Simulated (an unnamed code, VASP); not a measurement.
## One calculation of KBr, two programs

```xyz
2
Lattice="0.0000 3.3500 3.3500 3.3500 0.0000 3.3500 3.3500 3.3500 0.0000" Properties=species:S:1:pos:R:3 pbc="T T T"
K     0.0346    0.0346    0.0346
Br    3.3500    3.3500    3.3500
```

Alike in both runs: task single point; functional HSE06; k mesh 4 × 4 × 4; occupations fermi-dirac, width 0.05 eV; no spin polarisation.

|  | VASP | unnamed code |
| --- | --- | --- |
| version | VASP 6.6.1 | unnamed-code development build |
| potentials or method | VASP PAW PBE potentials, release 64 (K_sv, Br), cutoff 520 eV | plane waves, PAW datasets (generated soft set 1) |
| valence electrons in the cell | 16 | 16 |

```tsv
	VASP	unnamed code	unnamed code less VASP
gap on the k mesh at the Fermi level (eV)	5.47	5.47	0.000
rms of the force components (eV/Å)	0.034	0.034	-0.0004
```

Atom by atom the forces differ by 0.000 eV/Å (rms over components). The functional is the same, so the differences come from potentials, cutoffs and numerics. The unnamed code's warnings: stress exchange threshold loose, stress scf threshold loose.

The command was `mpirun -np 1 vasp_std > vasp.out`.
